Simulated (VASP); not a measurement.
The system is DyY2O.

```
CELL_PARAMETERS angstrom
4.20681 0.00000 0.00000
0.00000 4.20681 0.00000
0.00000 0.00000 4.42761
ATOMIC_POSITIONS crystal
Y 0.50000 0.00000 0.50000
Y 0.00000 0.50000 0.50000
Dy 0.00000 0.00000 0.00000
O 0.50000 0.50000 0.00000
```

The cell was generated, and may not be a known phase.

```yaml
Program: VASP 6.6.1
Task: relaxation of cell and atoms
Functional: PBE
Potentials_or_basis: VASP PAW PBE potentials, release 64 (Y_sv, Dy_3, O), 4f in core
Cutoff: 600 eV
k_mesh: 5 × 5 × 5
Occupations: gaussian, width 0.2 eV
Spin: no spin polarisation
```

At the start: pressure 10.3 GPa; volume 19.59 Å³/atom.

Task: Where does the relaxation end?

Result: Over 18 steps the energy falls by 249.5 meV/atom and the volume is 24.49 Å³/atom (+25.0 %); space group P4/mmm (No. 123, to 0.1 Å) before and after.

The path:
```
step  energy change (eV)  largest force (eV/Å)  pressure (GPa)  volume (Å³)
   1              0.0000                0.0000           10.31        78.36
   2             -0.5207                0.0000            1.46        93.54
   3             -0.5368                0.0000           -0.34        97.94
   4             -0.5375                0.0000           -0.05        97.20
   5             -0.5468                0.0000           -0.07        97.24
   6             -0.5886                0.0000           -0.10        97.29
   7             -0.7069                0.0000            0.03        97.15
   8             -0.9116                0.0000            1.25        95.88
   9             -0.4843                0.0000            6.01        89.91
  10             -0.9542                0.0000            1.87        95.10
  11             -0.9430                0.0000            2.96        93.43
  12             -0.9645                0.0000            2.47        94.18
  13             -0.9624                0.0000            2.56        94.03
  14             -0.9665                0.0000            2.37        94.35
  15             -0.9702                0.0000            1.93        95.12
  16             -0.9746                0.0000            1.77        95.40
  17             -0.9857                0.0000            1.30        96.25
  18             -0.9980                0.0000            0.42        97.95
```

Final structure:
```xyz
4
Lattice="3.9889 0.0000 0.0000 0.0000 3.9889 0.0000 0.0000 0.0000 6.1558" Properties=species:S:1:pos:R:3 pbc="T T T"
Y     1.9944    3.9889    3.0779
Y     0.0000    1.9944    3.0779
Dy    3.9889    3.9889    0.0000
O     1.9944    1.9944    0.0000
```

Caveat: the volume moved by over 15 % at a fixed basis, so the end points are rough; the highest band is partly filled, so the run has too few bands; the run has no spin polarisation.

Timing: the PBE cell relaxation behind this (4 atoms in its input) took 8 min on one MPI rank of Intel Xeon Platinum 8488C (Sapphire Rapids). Launch command: `mpirun -np 1 vasp_std > vasp.out`. The host was shared with other jobs.
